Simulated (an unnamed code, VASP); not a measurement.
**InP: VASP beside the unnamed code**

Contents of INCAR:

```
SYSTEM = InP
  ALGO = Normal
  EDIFF = 1E-6
  ENCUT = 500
  GGA = CA
  GGA_COMPAT = .FALSE.
  ISIF = 2
  ISMEAR = 0
  LASPH = .TRUE.
  LCHARG = .FALSE.
  LREAL = .FALSE.
  LWAVE = .FALSE.
  NBANDS = 16
  NELM = 120
  PREC = Accurate
  SIGMA = 0.01
```

KPOINTS

```
k-points
0
G
  8 8 8
  0 0 0
```

POSCAR

```
InP
1.0
    0.0000000000      2.9136593883      2.9136593883
    2.9136593883      0.0000000000      2.9136593883
    2.9136593883      2.9136593883      0.0000000000
In P
1 1
Direct
    0.0000000000      0.0000000000      0.0000000000
    0.7500000000      0.7500000000      0.7500000000
```

Input for the unnamed code:

```yaml
crystal:
  lattice:
    - [0.0, 2.91365938834, 2.91365938834]
    - [2.91365938834, 0.0, 2.91365938834]
    - [2.91365938834, 2.91365938834, 0.0]
  atoms:
    - { symbol: In, position: [0.0, 0.0, 0.0] }
    - { symbol: P, position: [0.75, 0.75, 0.75] }
kpoints:
  mp_grid: { grid: [8, 8, 8] }
scf:
  occupations: { method: fixed }
hamiltonian:
  xc: lda
  pseudopotentials: { kind: paw }
output:
  forces: true
  stress: true
  eigenvalues: true
  eigenstates:
    nscf_kmesh: { grid: [12, 12, 12] }
    de_dk: true
    e_range: [-9, 10.57630401791]
  optics:
    e_range: [0, 25]
    de: 0.2
    sigma: 0.2
    bands: { spectra_wanted_up_to: 25 }
    nscf_kmesh: { grid: [12, 12, 12] }
checkpoint:
  write: ck
  write_wavefunctions: false
```

Alike in both runs: task single point; functional LDA; k mesh 8 × 8 × 8; no spin polarisation.

|  | VASP | unnamed code |
| --- | --- | --- |
| version | VASP 6.6.1 | unnamed code |
| potentials or method | VASP PAW LDA potentials, release 64 (In_d, P) | PAW with the unnamed code's default frozen-core files, scalar-relativistic |
| plane-wave cutoff (eV) | 500 | 420 |
| occupations | gaussian, width 0.01 eV | fixed |
| valence electrons in the cell | 18 | 18 |

VASP gave:

* gap on the k mesh at the Fermi level (eV): 0.60
* pressure (GPa): 0.0

Problem. Estimate the unnamed code's values.

Solution. gap on the k mesh at the Fermi level (eV): 0.58; pressure (GPa): 0.0.

LDA's correlation is that of Perdew and Zunger in VASP and of Perdew and Wang (1992) in the unnamed code.

Cost of the runs:

- unnamed code: 51 s of wall time on 1 thread of an Arm Neoverse V2, started by `dft run input.yaml --threads 1 --pin off --max-ram 3072MiB --backend cpu --events-out ev --progress --plain --runs-dir out`.

Each run was timed once on a host shared with other jobs, which can slow it. A run may also have computed things that aren't shown. The unnamed code was a development build.
